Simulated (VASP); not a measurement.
Set up this calculation in VASP 6.6.1, as the native input.

* Task: single point
* Functional: PBE
* Potentials or basis: VASP PAW PBE potentials, release 64 (Nb_sv)
* Cutoff: 400 eV
* k mesh: 17 × 17 × 17
* Occupations: fermi-dirac, width 0.08 eV
* Spin: no spin polarisation
* Dipole correction: no
* k mesh for the DOS: 26 × 26 × 26
* Occupations for the DOS: tetrahedron
* Further INCAR settings: ALGO = Normal; EDIFF = 1e-06

Nb:

```xyz
1
Lattice="0.0000 2.1095 2.1095 2.1095 0.0000 2.1095 2.1095 2.1095 0.0000" Properties=species:S:1:pos:R:3 pbc="T T T"
Nb    0.0000    0.0000    0.0000
```

This isn't the form of Nb at room conditions, which is bcc.

The input as run:

POSCAR

```
Nb
1.0
    0.0000000000      2.1095338767      2.1095338767
    2.1095338767      0.0000000000      2.1095338767
    2.1095338767      2.1095338767      0.0000000000
Nb
1
Direct
    0.0000000000      0.0000000000      0.0000000000
```

INCAR.step1

```
SYSTEM = Nb
  PREC = Accurate
  ENCUT = 400
  EDIFF = 1E-6
  ISMEAR = -1
  SIGMA = 0.08
  LREAL = .False.
  LASPH = .True.
  NELM = 120
  ALGO = Normal
  ISIF = 2
  LWAVE = .False.
  LCHARG = .True.
  LMAXMIX = 4
  GGA = PE
  NBANDS = 12
  GGA_COMPAT = .False.
  NEDOS = 2001
  LORBIT = 11
```

KPOINTS.step1

```
Automatic mesh
0
Gamma
  17 17 17
  0 0 0
```

INCAR.step2

```
SYSTEM = Nb
  PREC = Accurate
  ENCUT = 400
  EDIFF = 1E-6
  ISMEAR = -5
  SIGMA = 0.08
  LREAL = .False.
  LASPH = .True.
  NELM = 120
  ALGO = Normal
  ISIF = 2
  LWAVE = .False.
  LCHARG = .False.
  LMAXMIX = 4
  GGA = PE
  LORBIT = 11
  NEDOS = 2001
  ICHARG = 11
  GGA_COMPAT = .False.
```

KPOINTS.step2

```
Automatic mesh
0
Gamma
  26 26 26
  0 0 0
```

Potentials or basis: VASP PAW PBE potentials, release 64 (Nb_sv).

The run is started by

```bash
$ cat potpaw_PBE.64/Nb_sv/POTCAR > POTCAR
$ cp INCAR.step1 INCAR
$ cp KPOINTS.step1 KPOINTS
$ mpirun -np 1 vasp_std > vasp.out
$ cp INCAR.step2 INCAR
$ cp KPOINTS.step2 KPOINTS
$ mpirun -np 1 vasp_std > vasp.out
```

It gave:

```yaml
Valence_electrons_inside_the_program's_atomic_spheres: Nb 10.65
```

Run time: 54 s on 1 thread of Intel Xeon 8481C (shared host), peak memory 0.18 GiB.
